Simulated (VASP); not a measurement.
# CuO (rocksalt type): electric field gradients with PBE

The system is CuO (rocksalt type).

```
Cu O
1.0
     0.00000    2.08655    2.08655
     2.08655    0.00000    2.08655
     2.08655    2.08655    0.00000
Cu O
1 1
Direct
  0.00000 0.00000 0.00000
  0.50000 0.50000 0.50000
```

This cell differs from its parent crystal: volume scaled by 0.95.

```
Program                : VASP 6.6.1
Task                   : electric field gradients
Functional             : PBE
Potentials or basis    : VASP PAW PBE potentials, release 64 (Cu, O)
Cutoff                 : 520 eV
k mesh                 : 16 × 16 × 16
Occupations            : fermi-dirac, width 0.08 eV
Spin                   : no spin polarisation
Dipole correction      : no
Further INCAR settings : ALGO = Normal; EDIFF = 1e-08; NBANDS = 16
```

- Pressure: 10.6 GPa

Levels at points of the mesh, in eV from the Fermi level:
| k point | band 6 | band 7 | band 8 | band 9 | band 10 | band 11 | band 12 | band 13 |
| --- | --- | --- | --- | --- | --- | --- | --- | --- |
| (0.00, 0.00, 0.00) | -2.54 | -2.54 | -2.34 | -2.34 | 1.62 | 18.29 | 18.94 | 18.94 |
| (0.50, 0.00, 0.00) | -1.94 | -1.48 | 0.77 | 0.77 | 5.79 | 10.00 | 13.99 | 13.99 |
| (0.50, 0.50, 0.00) | -2.01 | -1.74 | -1.74 | -1.51 | 5.85 | 10.87 | 12.19 | 16.64 |

It took 78 s on 1 thread of Intel Xeon 8259CL (shared host), peak memory 0.17 GiB.

Caveat: without QUAD_EFG the Cq values of the log hold for a quadrupole moment of 1 mb, not for the nuclei; an odd number of electrons without spin polarisation forces a metal; a magnetic or distorted state may lie lower; semilocal functionals often make such compounds metallic where correlation or magnetic order opens a gap, which also shifts bond lengths.
